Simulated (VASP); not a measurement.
# Ta in VASP: notebook

Ta is run at these levels: PBE; tasks: single point, relaxation of cell and atoms.

Everything below comes from runs of VASP 6.6.1. Logs are shortened: lines on timing, memory, paths and dates and some standing lists are left out, and cuts for length are marked.

## Step 1: The cell of the first run

The structure is tetragonal, space group I4/mmm (No. 139). Conventional cell: a = 3.188 Å, b = 3.188 Å, c = 3.321 Å, α = 90.00°, β = 90.00°, γ = 90.00°. Within 3.7 Å of Ta (site symmetry 4/mmm) lie 14 Ta at 2.80 to 3.32 Å.

## Step 2: Single point, PBE (x and y stretched by -4 %, z held)

INCAR

```
  PREC = Accurate
  ENCUT = 520
  EDIFF = 1E-6
  ISMEAR = -1
  SIGMA = 0.08
  LREAL = False
  LASPH = True
  NELM = 80
  ALGO = Normal
  ISIF = 2
  LWAVE = False
  LCHARG = False
  GGA = PE
  NBANDS = 12
```

KPOINTS

```
Automatic mesh
0
Gamma
  16 16 16
```

POSCAR

```
Ta
1.0
   -1.5940299986      1.5940299986      1.6604479152
    1.5940299986     -1.5940299986      1.6604479152
    1.5940299986      1.5940299986     -1.6604479152
Ta
1
Direct
    0.0000000000      0.0000000000      0.0000000000
```

Potentials or basis: VASP PAW PBE potentials, release 64 (Ta_pv).

Run with:

```
> cat potpaw_PBE.64/Ta_pv/POTCAR > POTCAR
> mpirun -np 1 vasp_std > vasp.out
```

OUTCAR:

```text
PREC = Accurate
   ENCUT = 520
   EDIFF = 1E-6
   ISMEAR = -1
   LREAL = False
   LASPH = True
   NELM = 80
   ISIF = 2
   GGA = PE

 ion  position               nearest neighbor table
   1  0.000  0.000  0.000-

  LATTYP: Found a body centered tetragonal cell.
 ALAT       =     3.1880599972
 C/A-ratio  =     1.0416666667

  Lattice vectors:

 A1 = (  -1.5940299986,   1.5940299986,   1.6604479152)
 A2 = (   1.5940299986,  -1.5940299986,   1.6604479152)
 A3 = (   1.5940299986,   1.5940299986,  -1.6604479152)

Analysis of symmetry for initial positions (statically):
=====================================================================
 Subroutine PRICEL returns:
 Original cell was already a primitive cell.

 Routine SETGRP: Setting up the symmetry group for a
 body centered tetragonal supercell.

 Subroutine GETGRP returns: Found 16 space group operations
 (whereof 16 operations were pure point group operations)
 out of a pool of 16 trial point group operations.

The static configuration has the point symmetry D_4h.

Analysis of symmetry for dynamics (positions and initial velocities):
=====================================================================
 Subroutine PRICEL returns:
 Original cell was already a primitive cell.

 Routine SETGRP: Setting up the symmetry group for a
 body centered tetragonal supercell.

 Subroutine GETGRP returns: Found 16 space group operations
 (whereof 16 operations were pure point group operations)
 out of a pool of 16 trial point group operations.

The dynamic configuration has the point symmetry D_4h.

 Subroutine INISYM returns: Found 16 space group operations
 (whereof 16 operations are pure point group operations),
 and found     1 'primitive' translations

----------------------------------------------------------------------------------------

                                     Primitive cell

  volume of cell :      16.8763

  direct lattice vectors                    reciprocal lattice vectors
    -1.594029999  1.594029999  1.660447915     0.000000000  0.313670383  0.301123568
     1.594029999 -1.594029999  1.660447915     0.313670383  0.000000000  0.301123568
     1.594029999  1.594029999 -1.660447915     0.313670383  0.313670383  0.000000000

  length of vectors
     2.799812592  2.799812592  2.799812592     0.434815492  0.434815492  0.443596910

  position of ions in fractional coordinates (direct lattice)
     0.000000000  0.000000000  0.000000000

  ion indices of the primitive-cell ions
   primitive index   ion index
                 1           1

----------------------------------------------------------------------------------------

 KPOINTS: Automatic mesh

Automatic generation of k-mesh.
 Grid dimensions read from file:
 generate k-points for:   16   16   16

 Generating k-lattice:

  Cartesian coordinates                     Fractional coordinates (reciprocal lattice)
     0.000000000  0.019604399  0.018820223     0.062500000  0.000000000 -0.000000000
     0.019604399  0.000000000  0.018820223     0.000000000  0.062500000 -0.000000000
     0.019604399  0.019604399  0.000000000     0.000000000  0.000000000  0.062500000

  Length of vectors
     0.027175968  0.027175968  0.027724807

  Shift w.r.t. Gamma in fractional coordinates (k-lattice)
     0.000000000  0.000000000  0.000000000

 Subroutine IBZKPT returns following result:
 ===========================================

 Found    349 irreducible k-points:

 Following reciprocal coordinates:
            Coordinates               Weight
  0.000000  0.000000  0.000000      1.000000
  0.062500  0.000000  0.000000      8.000000
  0.125000  0.000000  0.000000      8.000000
  0.187500 -0.000000  0.000000      8.000000
  0.250000  0.000000  0.000000      8.000000
  0.312500 -0.000000  0.000000      8.000000
[... 16 lines left out ...]
 -0.125000  0.062500  0.000000     16.000000
 -0.062500  0.062500  0.000000      4.000000
 [... further k-points ...]
   k-points           NKPTS =    349   k-points in BZ     NKDIM =    349   number of bands    NBANDS=     12
   number of dos      NEDOS =    301   number of ions     NIONS =      1
   total plane-waves  NPLWV =  13824
   dimension x,y,z NGX =    24 NGY =   24 NGZ =   24
   dimension x,y,z NGXF=    48 NGYF=   48 NGZF=   48
   ions per type =               1
   NGX,Y,Z   is equivalent  to a cutoff of  14.25, 14.25, 14.25 a.u.
   NGXF,Y,Z  is equivalent  to a cutoff of  28.50, 28.50, 28.50 a.u.
 SYSTEM =  unknown system
   PREC   = accura    normal or accurate (medium, high low for compatibility)
   ISTART =      0    job   : 0-new  1-cont  2-samecut
   ICHARG =      2    charge: 1-file 2-atom 10-const
   ISPIN  =      1    spin polarized calculation?
   LNONCOLLINEAR =      F non collinear calculations
   LSORBIT =      F    spin-orbit coupling
   LASPH  =      T    aspherical Exc in radial PAW
   ENCUT  =  520.0 eV  38.22 Ry    6.18 a.u.   5.21  5.21  5.21*2*pi/ulx,y,z
   NELM   =     80;   NELMIN=  2; NELMDL= -5     # of ELM steps
   EDIFF  = 0.1E-05   stopping-criterion for ELM
   LREAL  =      F    real-space projection
[... 7 lines left out ...]
   TEBEG  =    0.0;   TEEND  =   0.0 temperature during run
   PSTRESS=    0.0 pullay stress
   NELECT =      11.0000    total number of electrons
   NUPDOWN=      -1.0000    fix difference up-down
   EMIN   =  10.00;   EMAX   =-10.00  energy-range for DOS
   EFERMI =   0.00;   METHOD = LEGACY
   ISMEAR =    -1;   SIGMA  =   0.08  broadening in eV -4-tet -1-fermi 0-gaus
   EFERMI_NEDOS =   21; number of points for ismear=-14 and -15
   IALGO  =     38    algorithm
   IMIX   =      4    mixing-type and parameters
     AMIX     =   0.40;   BMIX     =  1.00
     AMIX_MAG =   1.60;   BMIX_MAG =  1.00
  volume/ion in A,a.u.               =      16.88       113.89
  Fermi-wavevector in a.u.,A,eV,Ry     =   1.419427  2.682328 27.412641  2.014772
  Thomas-Fermi vector in A             =   2.540448
   LORBIT       =      0    0 simple, 1 ext, 2 COOP (PROOUT), +10 PAW based schemes
   GGA     = PE    functional components
   LHFCALC =     F    Hartree Fock is set to
   AEXX    =    0.0000 exact exchange contribution
   IVDW    =     0    specifies the selected vdW correction
   LEPSILON=     F    determine dielectric tensor
   LRPA    =     F    only Hartree local field effects (RPA)
 non-spin polarized calculation
  energy-cutoff  :      520.00
  volume of cell :       16.88
 maximum number of plane-waves:       474
 NGX is ok and might be reduce to    24
   NGX = 11   NGY = 11   NGZ = 11

 number of electron      11.0000000 magnetization

 Free energy of the ion-electron system (eV)
  ---------------------------------------------------
  ext. energy  EPLUGINS =         0.00000000
  ---------------------------------------------------
  free energy    TOTEN  =       -11.73916197 eV

  energy without entropy =      -11.71145610  energy(sigma->0) =      -11.72530904

 E-fermi :   6.0365     XC(G=0): -12.9543

 val. band max:        6.0335155165   @ k =  -0.2500  -0.3125   0.1250
 cond. band min:       6.0559942261   @ k =  -0.3750   0.5000   0.0625
 fundamental gap:      0.0224787096
 Fermi energy:         6.0365169927

 k-point     1 :       0.0000    0.0000    0.0000
  band No.  band energies     occupation
      1     -26.7832      2.00000
      2     -26.7773      2.00000
      3     -26.7773      2.00000
      4      -2.1340      2.00000
      5       6.5949      0.00186
      6       6.5949      0.00186
      7       7.1394      0.00000
      8       9.8690      0.00000
      9      10.6286      0.00000
     10      20.8583      0.00000
     11      20.9513      0.00000
     12      21.6227      0.00000

 k-point     2 :       0.0625    0.0000    0.0000
  band No.  band energies     occupation
      1     -26.8415      2.00000
      2     -26.7949      2.00000
      3     -26.7803      2.00000
      4      -1.9465      2.00000
      5       6.5660      0.00267
      6       6.5990      0.00177
      7       7.1986      0.00000
      8       9.7212      0.00000
      9      10.5634      0.00000
     10      20.9511      0.00000
     11      21.1882      0.00000
     12      21.9452      0.00000

 k-point     3 :       0.1250    0.0000    0.0000
  band No.  band energies     occupation
      1     -27.0126      2.00000
      2     -26.8447      2.00000
      3     -26.7805      2.00000
      4      -1.4120      2.00000
      5       6.3840      0.02565
      6       6.4293      0.01464
      7       7.6335      0.00000
      8       9.4141      0.00000
      9      10.4752      0.00000
     10      20.9508      0.00000
     11      21.7719      0.00000
     12      22.8727      0.00000

 k-point     4 :       0.1875   -0.0000    0.0000
  band No.  band energies     occupation
      1     -27.2612      2.00000
      2     -26.9184      2.00000
      3     -26.7808      2.00000
      4      -0.6197      2.00000
      5       5.9732      1.37642
      6       6.1317      0.46678
      7       8.4842      0.00000
      8       9.2760      0.00000
      9      10.4527      0.00000
     10      20.9498      0.00000
     11      22.0539      0.00000
     12      24.0311      0.00000

 k-point     5 :       0.2500    0.0000    0.0000
  band No.  band energies     occupation
      1     -27.5437      2.00000
      2     -27.0041      2.00000
      3     -26.7811      2.00000
      4       0.2592      2.00000
      5       5.5148      1.99706
      6       5.8422      1.83802
      7       9.4158      0.00000
      8       9.6524      0.00000
      9      10.5256      0.00000
     10      20.9465      0.00000
     11      21.5007      0.00000
     12      23.6336      0.00000

 k-point     6 :       0.3125   -0.0000    0.0000
  band No.  band energies     occupation
      1     -27.8154      2.00000
      2     -27.0884      2.00000
      3     -26.7814      2.00000
      4       0.9604      2.00000
      5       5.0945      1.99998
      6       5.9099      1.65934
      7       9.6849      0.00000
      8      10.7112      0.00000
      9      11.0531      0.00000
     10      20.3915      0.00000
     11      20.9409      0.00000
     12      22.0987      0.00000

 k-point     7 :       0.3750   -0.0000    0.0000
  band No.  band energies     occupation
      1     -28.0383      2.00000
      2     -27.1590      2.00000
      3     -26.7818      2.00000
      4       1.2890      2.00000
      5       4.7644      2.00000
      6       6.5175      0.00488
      7       9.8916      0.00000
      8      10.9783      0.00000
      9      12.5485      0.00000
     10      19.3184      0.00000
     11      20.4087      0.00000
     12      20.9903      0.00000

 k-point     8 :       0.4375    0.0000   -0.0000
  band No.  band energies     occupation
      1     -28.1836      2.00000
      2     -27.2056      2.00000
      3     -26.7820      2.00000
      4       1.3516      2.00000
      5       4.5555      2.00000
      6       7.3803      0.00000
      7       9.9069      0.00000
      8      11.2152      0.00000
      9      13.8514      0.00000
     10      18.5846      0.00000
     11      19.2141      0.00000
     12      20.9671      0.00000
[... 166 lines left out ...]
 k-point    20 :      -0.3125    0.0625   -0.0000
  band No.  band energies     occupation
      1     -27.6959      2.00000
      2     -27.0518      2.00000
      3     -26.8076      2.00000
      4       0.7961      2.00000
      5       5.2829      1.99984
      6       5.6722      1.97918
      7       9.3710      0.00000
      8      10.4836      0.00000
      9      10.8472      0.00000
     10      20.9436      0.00000
     11      21.3171      0.00000
     12      22.7037      0.00000

 k-point    21 :      -0.2500    0.0625    0.0000
  band No.  band energies     occupation
      1     -27.4269      2.00000
      2     -26.9596      2.00000
      3     -26.8067      2.00000
      4      -0.0325      2.00000
      5       5.7082      1.96753
      6       5.8429      1.83670
      7       9.1747      0.00000
      8       9.2302      0.00000
      9      10.6106      0.00000
     10      20.9489      0.00000
     11      22.2011      0.00000
     12      24.0236      0.00000

 k-point    22 :      -0.1875    0.0625   -0.0000
  band No.  band energies     occupation
      1     -27.1673      2.00000
      2     -26.8748      2.00000
      3     -26.8047      2.00000
      4      -0.8933      2.00000
      5       6.0602      0.85314
      6       6.2775      0.09371
      7       8.1150      0.00000
      8       9.3393      0.00000
      9      10.4388      0.00000
     10      20.9504      0.00000
     11      22.1949      0.00000
     12      23.6185      0.00000

 k-point    23 :      -0.1250    0.0625    0.0000
  band No.  band energies     occupation
      1     -26.9586      2.00000
      2     -26.8180      2.00000
      3     -26.7963      2.00000
      4      -1.5692      2.00000
      5       6.3043      0.06793
      6       6.6814      0.00063
      7       7.3648      0.00000
      8       9.6866      0.00000
      9      10.3380      0.00000
     10      20.9510      0.00000
     11      21.6803      0.00000
     12      22.4250      0.00000

 k-point    24 :      -0.0625    0.0625    0.0000
  band No.  band energies     occupation
      1     -26.8381      2.00000
      2     -26.8028      2.00000
      3     -26.7791      2.00000
      4      -1.9385      2.00000
      5       6.4563      0.01047
      6       6.7849      0.00017
      7       7.0828      0.00000
      8       9.8875      0.00000
      9      10.4154      0.00000
     10      20.9513      0.00000
     11      21.2069      0.00000
     12      21.7967      0.00000

 [... further k-points ...]

------------------------ aborting loop because EDIFF is reached ----------------------------------------

  FORCE on cell =-STRESS in cart. coord.  units (eV):
  Direction    XX          YY          ZZ          XY          YZ          ZX
  --------------------------------------------------------------------------------------
  -------------------------------------------------------------------------------------
  Total        2.1443085      2.1443085      1.6313813      0.0000000     -0.0000000      0.0000000
  in kB      203.5727361    203.5727361    154.8773230      0.0000000     -0.0000000      0.0000000
  external PRESSURE =     187.3409317 kB  Pullay stress =       0.0000000 kB

 VOLUME and BASIS-vectors are now :
 -----------------------------------------------------------------------------
  energy-cutoff  :      520.00
  volume of cell :       16.88
      direct lattice vectors                 reciprocal lattice vectors
    -1.594029999  1.594029999  1.660447915     0.000000000  0.313670383  0.301123568
     1.594029999 -1.594029999  1.660447915     0.313670383  0.000000000  0.301123568
     1.594029999  1.594029999 -1.660447915     0.313670383  0.313670383  0.000000000

 POSITION                                       TOTAL-FORCE (eV/Angst)
 -----------------------------------------------------------------------------------
      0.00000      0.00000      0.00000         0.000000      0.000000     -0.000000
 -----------------------------------------------------------------------------------
    total drift:                               -0.000000      0.000000     -0.000000

  FREE ENERGIE OF THE ION-ELECTRON SYSTEM (eV)
  ---------------------------------------------------
  free  energy   TOTEN  =       -11.7391619716 eV

  energy  without entropy=      -11.7114561018  energy(sigma->0) =      -11.72530904
```

Run time: 63 s. Hardware: 1 thread of Intel Xeon 8259CL, shared host; peak memory 0.19 GiB.

What came out:

| Property | Result |
| --- | --- |
| Free energy | -11.7392 eV |
| Pressure | 18.7 GPa |
| Band gap on the k mesh | zero (an odd number of electrons rules out a gap without spin polarisation) |

Caveat: the cell differs from its parent crystal (x and y stretched by -4 %, z held); the cell stands under pressure; spin-orbit coupling is left out, which moves the levels of the heavy elements.

## Step 3: Relaxation of cell and atoms, PBE

This run uses another cell than the first one, of 17.34 Å³/atom.

INCAR

```
SYSTEM = Ta
  PREC = Accurate
  ENCUT = 600
  EDIFF = 1E-6
  ISMEAR = -1
  SIGMA = 0.08
  LREAL = .False.
  LASPH = .True.
  NELM = 100
  ALGO = Normal
  ISIF = 3
  LWAVE = .False.
  LCHARG = .False.
  GGA = PE
  IBRION = 2
  NSW = 100
  EDIFFG = -0.005
```

KPOINTS

```
regular mesh
0
Gamma
  16 16 16
  0 0 0
```

POSCAR

```
Ta
1.0
   -1.6304117210      1.6304117210      1.6304117210
    1.6304117210     -1.6304117210      1.6304117210
    1.6304117210      1.6304117210     -1.6304117210
Ta
1
Direct
    0.0000000000      0.0000000000      0.0000000000
```

Potentials or basis: VASP PAW PBE potentials, release 64 (Ta_pv).

Run with:

```
> cat potpaw_PBE.64/Ta_pv/POTCAR > POTCAR
> mpirun -np 1 vasp_std > vasp.out
```

Run time: 70 s. Hardware: 1 thread of Intel Xeon 8259CL, shared host; peak memory 0.17 GiB.

It converged, with:

| Property | Result |
| --- | --- |
| Free energy | -11.8253 eV |
| Relaxed volume | 18.33 Å³/atom |
| Relaxed cell | a = 2.877 Å, b = 2.877 Å, c = 2.877 Å, α = 109.47°, β = 109.47°, γ = 109.47° |
| Space group after relaxing (to 0.1 Å) | Im-3m (No. 229) |
| Energy gained by relaxing | 35.3 meV/atom |
| Ionic steps | 4 |
| Pressure after relaxing | 0.0 GPa |
| Band gap on the k mesh | zero (an odd number of electrons rules out a gap without spin polarisation) |

The path:
```tsv
step	energy change (eV)	largest force (eV/Å)	pressure (GPa)	volume (Å³)
1	0.0000	0.0000	11.94	17.34
2	0.1296	0.0000	-19.44	20.78
3	-0.0352	0.0000	-0.45	18.37
4	-0.0353	0.0000	-0.03	18.33
```

Final structure:
```
Ta
1.0
    -1.66092    1.66092    1.66092
     1.66092   -1.66092    1.66092
     1.66092    1.66092   -1.66092
Ta
1
Cartesian
  0.0000 0.0000 0.0000
```

Levels at points of the mesh, in eV from the Fermi level:
| k point | band 1 | band 2 | band 3 | band 4 | band 5 | band 6 | band 7 | band 8 | band 9 |
| --- | --- | --- | --- | --- | --- | --- | --- | --- | --- |
| (0.00, 0.00, 0.00) | -33.14 | -33.14 | -33.14 | -7.84 | 0.74 | 0.74 | 0.74 | 3.95 | 3.95 |
| (0.50, 0.00, 0.00) | -34.25 | -33.50 | -33.15 | -4.30 | -1.49 | 1.51 | 3.82 | 4.82 | 7.63 |
| (0.50, 0.50, 0.50) | -33.91 | -33.91 | -33.91 | -3.70 | -3.70 | 6.70 | 6.70 | 6.70 | 8.50 |

Caveat: spin-orbit coupling is left out, which moves the levels of the heavy elements.

## Step 4: Single point, PBE (equal xy, yz and zx shear strains of -1.5 %)

INCAR

```
SYSTEM = Ta
  PREC = Accurate
  ENCUT = 520
  EDIFF = 1E-7
  ISMEAR = -1
  SIGMA = 0.08
  LREAL = .FALSE.
  LASPH = .TRUE.
  NELM = 100
  ALGO = Normal
  ISIF = 2
  LWAVE = .FALSE.
  LCHARG = .FALSE.
  GGA = PE
  NBANDS = 12
```

KPOINTS

```
regular mesh
0
G
  16 16 16
  0 0 0
```

POSCAR

```
Ta
1.0
   -1.6853546339      1.6604479152      1.6604479152
    1.6604479152     -1.6853546339      1.6604479152
    1.6604479152      1.6604479152     -1.6853546339
Ta
1
Direct
    0.0000000000      0.0000000000      0.0000000000
```

Run with:

```
> cat potpaw_PBE.64/Ta_pv/POTCAR > POTCAR
> mpirun -np 1 vasp_std > vasp.out
```

It took 88 s on 1 thread of Intel Xeon 8259CL, shared host; peak memory 0.21 GiB.

The run converged. Its results:

| Property | Result |
| --- | --- |
| Free energy | -11.8226 eV |
| Pressure | 0.2 GPa |
| Band gap on the k mesh | zero (an odd number of electrons rules out a gap without spin polarisation) |

Stress tensor (GPa, compression positive):
```
0.18 1.00 1.00
1.00 0.18 1.00
1.00 1.00 0.18
```

Levels at points of the mesh, in eV from the Fermi level:
```
           k point  band 4  band 5  band 6  band 7  band 8  band 9
(0.00, 0.00, 0.00)   -7.85    0.49    0.84    0.84    3.97    3.97
(0.50, 0.00, 0.00)   -4.28   -1.46    1.63    3.73    4.71    7.71
(0.50, 0.50, 0.00)   -4.32   -1.53    1.40    3.93    4.95    7.54
(0.50, 0.50, 0.50)   -3.70   -3.70    6.55    6.55    7.01    8.43
```

Caveat: the cell differs from its parent crystal (equal xy, yz and zx shear strains of -1.5 %); spin-orbit coupling is left out, which moves the levels of the heavy elements.

## Step 5: The runs side by side

| task | cell | cutoff (eV) | gap on the mesh (eV) | pressure (GPa) |
| --- | --- | --- | --- | --- |
| single point | a = 2.800 Å, angles 110.6, 110.6, 107.3°, 1 atom | 520 | none | 18.7 |
| relaxation of cell and atoms | relaxed from a = 2.824 Å, angles 109.5°, 1 atom | 600 | none | 0.0 |
| single point | a = 2.890 Å, angles 109.9°, 1 atom | 520 | none | 0.2 |

Alike in all rows: level PBE; potentials or basis VASP PAW PBE potentials, release 64 (Ta_pv); no spin polarisation; k mesh 16 × 16 × 16; smearing fermi-dirac 0.08 eV.

Caveats: spin-orbit coupling is left out, which moves the levels of the heavy elements; the cell stands under pressure (at least some runs).

Total energies depend on the potentials used, so only differences within one code and one set of settings carry meaning.
